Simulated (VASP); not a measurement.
# RaF2 (Fm-3m) in VASP: notebook

Runs on RaF2. Level: PBE. Tasks: single point, electric field gradients.

All numbers are computed with VASP 6.6.1; they aren't measurements. Logs are shortened: lines on timing, memory, paths and dates and some standing lists are left out, and cuts for length are marked.

### Step 1. The cell of the first run

The structure is cubic, space group Fm-3m (No. 225). Conventional cell: a = 6.368 Å, b = 6.368 Å, c = 6.368 Å, α = 90.00°, β = 90.00°, γ = 90.00°. Ra (site symmetry m-3m) has 8 F at 2.76 Å within 3.6 Å. Within 3.6 Å of F (site symmetry -43m) lie 4 Ra at 2.76 Å and 6 F at 3.18 Å.

### Step 2. Single point, PBE

The input, POSCAR:

```
RaF2
1.0
    0.0000000000      3.1840000000      3.1840000000
    3.1840000000      0.0000000000      3.1840000000
    3.1840000000      3.1840000000      0.0000000000
Ra F
1 2
Direct
    0.0000000000      0.0000000000      0.0000000000
    0.2500000000      0.2500000000      0.2500000000
    0.7500000000      0.7500000000      0.7500000000
```

The input, INCAR.step1:

```
PREC = Accurate
ENCUT = 520
EDIFF = 1E-7
ISMEAR = -1
SIGMA = 0.02
LREAL = False
LASPH = True
NELM = 100
ALGO = Normal
ISIF = 2
LWAVE = False
LCHARG = True
GGA = PE
NBANDS = 19
```

The input, KPOINTS.step1:

```
Automatic mesh
0
Gamma
  8 8 8
```

The input, INCAR.step2:

```
PREC = Accurate
ENCUT = 520
EDIFF = 1E-7
ISMEAR = -5
SIGMA = 0.02
LREAL = False
LASPH = True
NELM = 100
ALGO = Normal
ISIF = 2
LWAVE = False
LCHARG = False
GGA = PE
LORBIT = 11
NEDOS = 2001
ICHARG = 11
```

The input, KPOINTS.step2:

```
Automatic mesh
0
Gamma
  12 12 12
```

Potentials or basis: VASP PAW PBE potentials, release 64 (Ra_sv, F).

On the command line:

```sh
cat potpaw_PBE.64/Ra_sv/POTCAR potpaw_PBE.64/F/POTCAR > POTCAR
cp INCAR.step1 INCAR
cp KPOINTS.step1 KPOINTS
mpirun -np 1 vasp_std > vasp.out
cp INCAR.step2 INCAR
cp KPOINTS.step2 KPOINTS
mpirun -np 1 vasp_std > vasp.out
```

OUTCAR:

```text
PREC = Accurate
   ENCUT = 520
   EDIFF = 1E-7
   ISMEAR = -5
   LREAL = False
   LASPH = True
   NELM = 100
   ISIF = 2
   GGA = PE
   LORBIT = 11
   ICHARG = 11

 ion  position               nearest neighbor table
   1  0.000  0.000  0.000-   3 2.76   3 2.76   3 2.76   2 2.76   2 2.76   2 2.76   3 2.76   2 2.76

   2  0.250  0.250  0.250-   1 2.76   1 2.76   1 2.76   1 2.76
   3  0.750  0.750  0.750-   1 2.76   1 2.76   1 2.76   1 2.76

  LATTYP: Found a face centered cubic cell.
 ALAT       =     6.3680000000

  Lattice vectors:

 A1 = (   0.0000000000,   3.1840000000,   3.1840000000)
 A2 = (   3.1840000000,   0.0000000000,   3.1840000000)
 A3 = (   3.1840000000,   3.1840000000,   0.0000000000)

Analysis of symmetry for initial positions (statically):
=====================================================================
 Subroutine PRICEL returns:
 Original cell was already a primitive cell.

 Routine SETGRP: Setting up the symmetry group for a
 face centered cubic supercell.

 Subroutine GETGRP returns: Found 48 space group operations
 (whereof 48 operations were pure point group operations)
 out of a pool of 48 trial point group operations.

The static configuration has the point symmetry O_h .

Analysis of symmetry for dynamics (positions and initial velocities):
=====================================================================
 Subroutine PRICEL returns:
 Original cell was already a primitive cell.

 Routine SETGRP: Setting up the symmetry group for a
 face centered cubic supercell.

 Subroutine GETGRP returns: Found 48 space group operations
 (whereof 48 operations were pure point group operations)
 out of a pool of 48 trial point group operations.

The dynamic configuration has the point symmetry O_h .

 Subroutine INISYM returns: Found 48 space group operations
 (whereof 48 operations are pure point group operations),
 and found     1 'primitive' translations

----------------------------------------------------------------------------------------

                                     Primitive cell

  volume of cell :      64.5579

  direct lattice vectors                    reciprocal lattice vectors
     0.000000000  3.184000000  3.184000000    -0.157035176  0.157035176  0.157035176
     3.184000000  0.000000000  3.184000000     0.157035176 -0.157035176  0.157035176
     3.184000000  3.184000000  0.000000000     0.157035176  0.157035176 -0.157035176

  length of vectors
     4.502855983  4.502855983  4.502855983     0.271992903  0.271992903  0.271992903

[... 96 lines left out ...]
   NUPDOWN=      -1.0000    fix difference up-down
   EMIN   =  10.00;   EMAX   =-10.00  energy-range for DOS
   EFERMI =   0.00;   METHOD = LEGACY
   ISMEAR =    -5;   SIGMA  =   0.02  broadening in eV -4-tet -1-fermi 0-gaus
   EFERMI_NEDOS =   21; number of points for ismear=-14 and -15
   IALGO  =     38    algorithm
   IMIX   =      4    mixing-type and parameters
     AMIX     =   0.40;   BMIX     =  1.00
     AMIX_MAG =   1.60;   BMIX_MAG =  1.00
  volume/ion in A,a.u.               =      21.52       145.22
  Fermi-wavevector in a.u.,A,eV,Ry     =   1.177142  2.224476 18.853093  1.385663
  Thomas-Fermi vector in A             =   2.313494
   LORBIT       =     11    0 simple, 1 ext, 2 COOP (PROOUT), +10 PAW based schemes
   GGA     = PE    functional components
   LHFCALC =     F    Hartree Fock is set to
   AEXX    =    0.0000 exact exchange contribution
   IVDW    =     0    specifies the selected vdW correction
   LEPSILON=     F    determine dielectric tensor
   LRPA    =     F    only Hartree local field effects (RPA)
 non-spin polarized calculation
 Fermi weights with tetrahedron method with Bloechl corrections
  energy-cutoff  :      520.00
  volume of cell :       64.56
 maximum number of plane-waves:      1807
 NGX is ok and might be reduce to    36

 number of electron      24.0000007 magnetization

 Free energy of the ion-electron system (eV)
  ---------------------------------------------------
  ext. energy  EPLUGINS =         0.00000000
  ---------------------------------------------------
  free energy    TOTEN  =       -16.32337020 eV

  energy without entropy =      -16.32337020  energy(sigma->0) =      -16.32337020

 E-fermi :  -0.9635     XC(G=0):  -8.7640

 val. band max:       -0.9798530701   @ k =  -0.2500   0.2500   0.0000
 cond. band min:       5.0735808050   @ k =   0.0000   0.0000   0.0000
 fundamental gap:      6.0534338751
 Fermi energy:        -0.9634696440

 k-point     1 :       0.0000    0.0000    0.0000
  band No.  band energies     occupation
      1     -25.7885      2.00000
      2     -20.0448      2.00000
      3     -19.9853      2.00000
      4      -7.3452      2.00000
      5      -7.3452      2.00000
      6      -7.3452      2.00000
[... 433 lines left out ...]
      3     -20.1004      2.00000
      4      -7.7014      2.00000
      5      -7.6217      2.00000
      6      -7.5565      2.00000
[... 8 lines left out ...]
     15       8.7474      0.00000
     16       9.6137      0.00000

 [... further k-points ...]

------------------------ aborting loop because EDIFF is reached ----------------------------------------

  FORCE on cell =-STRESS in cart. coord.  units (eV):
  Direction    XX          YY          ZZ          XY          YZ          ZX
  --------------------------------------------------------------------------------------
  -------------------------------------------------------------------------------------
  Total        0.7213950      0.7213950      0.7213950      0.0000000      0.0000000      0.0000000
  in kB       17.9033598     17.9033598     17.9033598      0.0000000      0.0000000      0.0000000
  external PRESSURE =      17.9033598 kB  Pullay stress =       0.0000000 kB

 VOLUME and BASIS-vectors are now :
 -----------------------------------------------------------------------------
  energy-cutoff  :      520.00
  volume of cell :       64.56
      direct lattice vectors                 reciprocal lattice vectors
     0.000000000  3.184000000  3.184000000    -0.157035176  0.157035176  0.157035176
     3.184000000  0.000000000  3.184000000     0.157035176 -0.157035176  0.157035176
     3.184000000  3.184000000  0.000000000     0.157035176  0.157035176 -0.157035176

 POSITION                                       TOTAL-FORCE (eV/Angst)
 -----------------------------------------------------------------------------------
      0.00000      0.00000      0.00000        -0.000000      0.000000     -0.000000
      1.59200      1.59200      1.59200         0.000000      0.000000      0.000000
      4.77600      4.77600      4.77600        -0.000000     -0.000000     -0.000000
 -----------------------------------------------------------------------------------
    total drift:                                0.000000      0.000000      0.000000

  FREE ENERGIE OF THE ION-ELECTRON SYSTEM (eV)
  ---------------------------------------------------
  free  energy   TOTEN  =       -16.3233701980 eV

  energy  without entropy=      -16.3233701980  energy(sigma->0) =      -16.32337020

 total charge

# of ion       s       p       d       f       tot
--------------------------------------------------
    1        1.970   5.342   0.149   0.059   7.519
    2        1.735   4.355   0.000   0.000   6.090
    3        1.735   4.355   0.000   0.000   6.090
--------------------------------------------------
tot          5.441  14.051   0.149   0.059  19.700
```

Run time: 1.7 min. Hardware: 1 thread of AMD EPYC 7R13 (Zen 3), shared host; peak memory 0.23 GiB.

Results:

- Valence electrons inside the program's atomic spheres: Ra 7.52; F 6.09

Levels at points of the mesh, in eV from the valence-band top:
| k point | band 9 | band 10 | band 11 | band 12 | band 13 | band 14 | band 15 | band 16 |
| --- | --- | --- | --- | --- | --- | --- | --- | --- |
| (0.00, 0.00, 0.00) | -1.45 | -0.17 | -0.17 | -0.17 | 6.05 | 9.80 | 9.80 | 11.91 |
| (0.50, 0.00, 0.00) | -0.79 | -0.29 | -0.13 | -0.13 | 8.99 | 9.28 | 9.59 | 9.59 |
| (0.50, 0.50, 0.00) | -0.45 | -0.31 | -0.14 | -0.14 | 7.26 | 9.37 | 11.64 | 12.67 |

Caveat: spin-orbit coupling is left out, which moves the levels of the heavy elements.

### Step 3. Single point, PBE

POSCAR is that of step 2.

The input, INCAR.step1:

```
ALGO = Normal
EDIFF = 1E-6
ENCUT = 520
GGA = PE
ISIF = 2
ISMEAR = -1
LASPH = True
LCHARG = True
LREAL = False
LWAVE = False
NBANDS = 19
NELM = 100
PREC = Accurate
SIGMA = 0.02
```

The input, KPOINTS.step1:

```
k-points
0
Gamma
  8 8 8
```

The input, INCAR.step2:

```
ALGO = Normal
EDIFF = 1E-6
ENCUT = 520
GGA = PE
ICHARG = 11
ISIF = 2
ISMEAR = -5
LASPH = True
LCHARG = False
LORBIT = 11
LREAL = False
LWAVE = False
NEDOS = 1001
NELM = 100
PREC = Accurate
SIGMA = 0.02
```

The input, KPOINTS.step2:

```
k-points
0
Gamma
  12 12 12
```

Potentials or basis: VASP PAW PBE potentials, release 64 (Ra_sv, F).

On the command line:

```sh
cat potpaw_PBE.64/Ra_sv/POTCAR potpaw_PBE.64/F/POTCAR > POTCAR
cp INCAR.step1 INCAR
cp KPOINTS.step1 KPOINTS
mpirun -np 1 vasp_std > vasp.out
cp INCAR.step2 INCAR
cp KPOINTS.step2 KPOINTS
mpirun -np 1 vasp_std > vasp.out
```

Wall time 1.7 min (1 thread of Intel Xeon Platinum 8259CL at 2.50GHz (Skylake/Cascade Lake), shared host); peak memory 0.26 GiB.

Results (log left out):

```
Valence electrons inside the program's atomic spheres : Ra 7.52; F 6.09
```

Levels at points of the mesh, in eV from the valence-band top:
```tsv
k point	band 9	band 10	band 11	band 12	band 13	band 14	band 15	band 16
(0.00, 0.00, 0.00)	-1.45	-0.17	-0.17	-0.17	6.05	9.80	9.80	11.91
(0.50, 0.00, 0.00)	-0.79	-0.29	-0.13	-0.13	8.99	9.28	9.59	9.59
(0.50, 0.50, 0.00)	-0.45	-0.31	-0.14	-0.14	7.26	9.37	11.64	12.67
```

Caveat: spin-orbit coupling is left out, which moves the levels of the heavy elements.

### Step 4. Electric field gradients, PBE

The input, INCAR:

```
PREC = Accurate
ENCUT = 520
EDIFF = 1E-8
ISMEAR = -1
SIGMA = 0.02
LREAL = False
LASPH = True
NELM = 100
ALGO = Fast
ISIF = 2
LWAVE = False
LCHARG = False
GGA = PE
LEFG = True
NBANDS = 19
```

The input, KPOINTS:

```
regular mesh
0
Gamma
  8 8 8
```

POSCAR is that of step 3.

Potentials or basis: VASP PAW PBE potentials, release 64 (Ra_sv, F).

On the command line:

```sh
cat potpaw_PBE.64/Ra_sv/POTCAR potpaw_PBE.64/F/POTCAR > POTCAR
mpirun -np 1 vasp_std > vasp.out
```

OUTCAR:

```text
PREC = Accurate
   ENCUT = 520
   EDIFF = 1E-8
   ISMEAR = -1
   LREAL = False
   LASPH = True
   NELM = 100
   ISIF = 2
   GGA = PE

 ion  position               nearest neighbor table
   1  0.000  0.000  0.000-   3 2.76   3 2.76   3 2.76   2 2.76   2 2.76   2 2.76   3 2.76   2 2.76

   2  0.250  0.250  0.250-   1 2.76   1 2.76   1 2.76   1 2.76
   3  0.750  0.750  0.750-   1 2.76   1 2.76   1 2.76   1 2.76

  LATTYP: Found a face centered cubic cell.
 ALAT       =     6.3680000000

  Lattice vectors:

 A1 = (   0.0000000000,   3.1840000000,   3.1840000000)
 A2 = (   3.1840000000,   0.0000000000,   3.1840000000)
 A3 = (   3.1840000000,   3.1840000000,   0.0000000000)

Analysis of symmetry for initial positions (statically):
=====================================================================
 Subroutine PRICEL returns:
 Original cell was already a primitive cell.

 Routine SETGRP: Setting up the symmetry group for a
 face centered cubic supercell.
[... 724 lines left out ...]
     3.184000000  3.184000000  0.000000000     0.157035176  0.157035176 -0.157035176

 POSITION                                       TOTAL-FORCE (eV/Angst)
 -----------------------------------------------------------------------------------
      0.00000      0.00000      0.00000        -0.000000      0.000000     -0.000000
      1.59200      1.59200      1.59200         0.000000      0.000000      0.000000
      4.77600      4.77600      4.77600        -0.000000     -0.000000     -0.000000
 -----------------------------------------------------------------------------------
    total drift:                                0.000000      0.000000      0.000000

  FREE ENERGIE OF THE ION-ELECTRON SYSTEM (eV)
  ---------------------------------------------------
  free  energy   TOTEN  =       -16.3234445782 eV

  energy  without entropy=      -16.3234445782  energy(sigma->0) =      -16.32344458

 Electric field gradients (V/A^2)
---------------------------------------------------------------------
 ion       V_xx      V_yy      V_zz      V_xy      V_xz      V_yz
---------------------------------------------------------------------
   1      -0.000     0.000     0.000    -0.000    -0.000    -0.000
   2      -0.000    -0.000    -0.000    -0.005    -0.005    -0.005
   3      -0.000    -0.000    -0.000    -0.005    -0.005    -0.005
---------------------------------------------------------------------

 Electric field gradients after diagonalization (V/A^2)
 (convention: |V_zz| > |V_xx| > |V_yy|)
----------------------------------------------------------------------
 ion       V_xx      V_yy      V_zz     asymmetry (V_yy - V_xx)/ V_zz
----------------------------------------------------------------------
   1       0.000     0.000    -0.000       0.000
   2       0.005     0.005    -0.011       0.000
   3       0.005     0.005    -0.011       0.000
----------------------------------------------------------------------

           NMR quadrupolar parameters

 Cq : quadrupolar parameter    Cq=e*Q*V_zz/h
 eta: asymmetry parameters     (V_yy - V_xx)/ V_zz
 Q  : nuclear electric quadrupole moment in mb (millibarn)
----------------------------------------------------------------------
 ion       Cq(MHz)       eta       Q (mb)
----------------------------------------------------------------------
   1      -0.000       0.000       1.000
   2      -0.000       0.000       1.000
   3      -0.000       0.000       1.000
----------------------------------------------------------------------
```

OSZICAR:

```text
N       E                     dE             d eps       ncg     rms          rms(c)
DAV:   1     0.224359508010E+03    0.22436E+03   -0.11529E+04  1102   0.116E+03
DAV:   2    -0.217535786117E+01   -0.22653E+03   -0.21898E+03  1471   0.286E+02
DAV:   3    -0.178515739138E+02   -0.15676E+02   -0.15639E+02  1408   0.917E+01
[... 19 lines left out ...]
RMM:  23    -0.163234451102E+02    0.73454E-06   -0.65796E-07  1685   0.476E-03    0.216E-02
RMM:  24    -0.163234447373E+02    0.37294E-06   -0.50675E-07  1690   0.419E-03    0.829E-03
RMM:  25    -0.163234446152E+02    0.12207E-06   -0.22296E-07  1481   0.283E-03    0.250E-03
RMM:  26    -0.163234445878E+02    0.27421E-07   -0.67745E-08  1273   0.164E-03    0.696E-04
RMM:  27    -0.163234445782E+02    0.95483E-08   -0.32113E-08  1053   0.116E-03
   1 F= -.16323445E+02 E0= -.16323445E+02  d E =-.352481E-12
```

It took 1.8 min on 1 thread of Intel Xeon Platinum 8259CL at 2.50GHz (Skylake/Cascade Lake), shared host; peak memory 0.24 GiB.

Results:

```yaml
Free_energy: -16.3234 eV
Pressure: 1.8 GPa
Band_gap_on_the_k_mesh: 6.05 eV (least direct gap 6.22 eV)
Largest_electric_field_gradient_by_atom: under 0.05 V/Å² on every atom
```

Caveat: spin-orbit coupling is left out, which moves the levels of the heavy elements. PBE gaps usually lie below the measured ones, often by a third to a half.
